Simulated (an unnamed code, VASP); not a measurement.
Two plane-wave programs on In4Bi3P

File INCAR:

```
ALGO = Normal
EDIFF = 1E-6
ENCUT = 500
GGA = PE
GGA_COMPAT = F
ISIF = 2
ISMEAR = -1
LASPH = T
LCHARG = F
LREAL = F
LWAVE = F
NBANDS = 61
NELM = 120
PREC = Accurate
SIGMA = 0.02
```

File KPOINTS:

```
k-points
0
Gamma
  4 4 4
```

The input POSCAR:

```
In4Bi3P
1.0
   -3.3773764349      3.3773764349      6.7316122574
    3.3773764349     -3.3773764349      6.7316122574
    3.3773764349      3.3773764349     -6.7316122574
P In Bi
1 4 3
Direct
    0.0000000000      0.0000000000      0.0000000000
    0.6562946658      0.6562946658      0.5458653108
    0.8895706450      0.3437053342      0.0000000000
    0.1104293550      0.1104293550      0.4541346892
    0.3437053342      0.8895706450      0.0000000000
    0.2500000000      0.7500000000      0.5000000000
    0.5000000000      0.5000000000      0.0000000000
    0.7500000000      0.2500000000      0.5000000000
```

Input for the unnamed code:

```yaml
crystal:
  lattice:
    - [-3.3773764349, 3.3773764349, 6.7316122574]
    - [3.3773764349, -3.3773764349, 6.7316122574]
    - [3.3773764349, 3.3773764349, -6.7316122574]
  atoms:
    - { symbol: P, position: [0.0, 0.0, 0.0] }
    - { symbol: In, position: [0.6562946658, 0.6562946658, 0.5458653108] }
    - { symbol: Bi, position: [0.25, 0.75, 0.5] }
    - { symbol: In, position: [0.889570645, 0.3437053342, 0.0] }
    - { symbol: Bi, position: [0.5, 0.5, 0.0] }
    - { symbol: In, position: [0.110429355, 0.110429355, 0.4541346892] }
    - { symbol: Bi, position: [0.75, 0.25, 0.5] }
    - { symbol: In, position: [0.3437053342, 0.889570645, 0.0] }
kpoints:
  mp_grid: { grid: [4, 4, 4] }
hamiltonian:
  xc: pbe
scf:
  occupations: { method: fermi_dirac, width: 0.02 }
  n_extra_bands: 6
output:
  forces: true
  stress: true
  eigenvalues: true
```

Alike in both runs: task single point; functional PBE; k mesh 4 × 4 × 4; occupations fermi-dirac, width 0.02 eV; no spin polarisation.

|  | VASP | unnamed code |
| --- | --- | --- |
| version | VASP 6.6.1 | unnamed code |
| potentials or method | VASP PAW PBE potentials, release 64 (P, In_d, Bi_d) | plane waves, PAW |
| plane-wave cutoff (eV) | 500 | 420 |
| valence electrons in the cell | 102 | 102 |

```csv
,VASP,unnamed code,unnamed code less VASP
pressure (GPa),-1.8,-1.8,+0.03
```

Neither program's run includes spin-orbit coupling.

Time and hardware:

|  | unnamed code | VASP |
| --- | --- | --- |
| wall time | 11 s | not given |
| run on | 2 threads | 1 core |
| processor | Arm Neoverse V1 | AMD EPYC 9R45 (Zen 5) |
| launch command | `dft run input.yaml --threads 2 --pin off --max-ram 3686MiB --backend cpu --events-out ev --progress --plain --runs-dir out` | `mpirun -np 1 vasp_std > vasp.out` |

Each run was timed once on a host shared with other jobs, which can slow it. A time includes anything else that the run computed. The unnamed code was a development build. These times show the scale of the cost.
